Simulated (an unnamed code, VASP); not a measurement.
## ZnSe3: VASP beside the unnamed code

Contents of INCAR:

```
PREC = Accurate
ENCUT = 500
EDIFF = 1E-7
ISMEAR = 0
SIGMA = 0.1
LREAL = F
LASPH = T
NELM = 120
ALGO = Normal
ISIF = 3
LWAVE = F
LCHARG = F
GGA = PE
IBRION = 2
NSW = 100
EDIFFG = -0.01
GGA_COMPAT = F
NELMIN = 4
```

The input KPOINTS:

```
Automatic mesh
0
Gamma
  6 6 10
```

The input POSCAR:

```
ZnSe3
1.0
    7.6446595426      0.0000000000      0.0000000000
   -3.8223297713      6.6204693672      0.0000000000
    0.0000000000      0.0000000000      4.2047226495
Zn Se
2 6
Direct
    0.3333333333      0.6666666667      0.7500000000
    0.6666666667      0.3333333333      0.2500000000
    0.8481043406      0.6962086813      0.2500000000
    0.3037913187      0.1518956594      0.2500000000
    0.8481043406      0.1518956594      0.2500000000
    0.1518956594      0.3037913187      0.7500000000
    0.6962086813      0.8481043406      0.7500000000
    0.1518956594      0.8481043406      0.7500000000
```

Input for the unnamed code:

```yaml
crystal:
  lattice:
    - [7.6446595426, 0.0, 0.0]
    - [-3.8223297713, 6.6204693672, 0.0]
    - [0.0, 0.0, 4.2047226495]
  atoms:
    - { symbol: Zn, position: [0.3333333333, 0.6666666667, 0.75] }
    - { symbol: Zn, position: [0.6666666667, 0.3333333333, 0.25] }
    - { symbol: Se, position: [0.8481043406, 0.6962086813, 0.25] }
    - { symbol: Se, position: [0.3037913187, 0.1518956594, 0.25] }
    - { symbol: Se, position: [0.8481043406, 0.1518956594, 0.25] }
    - { symbol: Se, position: [0.1518956594, 0.3037913187, 0.75] }
    - { symbol: Se, position: [0.6962086813, 0.8481043406, 0.75] }
    - { symbol: Se, position: [0.1518956594, 0.8481043406, 0.75] }
basis:
  ecutwfc: 420
kpoints:
  mp_grid: { grid: [6, 6, 10] }
hamiltonian:
  xc: pbe
scf:
  occupations: { method: gaussian, width: 0.1 }
output:
  forces: true
  stress: true
  eigenvalues: true
relax:
  adjacent_minimum: "off"
  f_tol: 0.01
  max_steps: 80
  cell: { stress_tol: 0.05 }
```

Alike in both runs: task relaxation of cell and atoms; functional PBE; k mesh 6 × 6 × 10; occupations gaussian, width 0.1 eV; no spin polarisation.

```csv
,VASP,unnamed code
version,VASP 6.6.1,unnamed code
potentials or method,"VASP PAW PBE potentials, release 64 (Zn, Se)","scalar-relativistic, plane waves, PAW"
plane-wave cutoff (eV),500,420
valence electrons in the cell,60,120
```

```tsv
	VASP	unnamed code	unnamed code less VASP
gap on the k mesh at the Fermi level, each at its own relaxed structure (eV)	none	none	-
relaxed volume (Å³/atom)	26.24	26.20	-0.043
relaxed length of the cell vector where the two differ most in proportion (Å)	7.676	7.669	-0.0072
```

A gap of «none» marks a metal or a gap that the smearing closes. VASP's potentials hold 60 valence electrons a cell and the unnamed code's 120, so a difference there can come from the potentials and not from the codes.

How long it took:

|  | VASP | unnamed code |
| --- | --- | --- |
| wall time | not given | 188 s |
| run on | 1 core | 1 thread |
| processor | virtual AMD Turin | Intel Xeon Platinum 8488C (Sapphire Rapids) |
| launch command | `mpirun -np 1 vasp_std > vasp.out` | `dft run input.yaml --threads 1 --pin off --max-ram 2560MiB --backend cpu --events-out ev --progress --plain --runs-dir out` |

Each time is that of a single run on a host shared with other jobs, which can slow it. The unnamed code's time covers its whole relaxation, of 6 steps. The unnamed code was a development build.
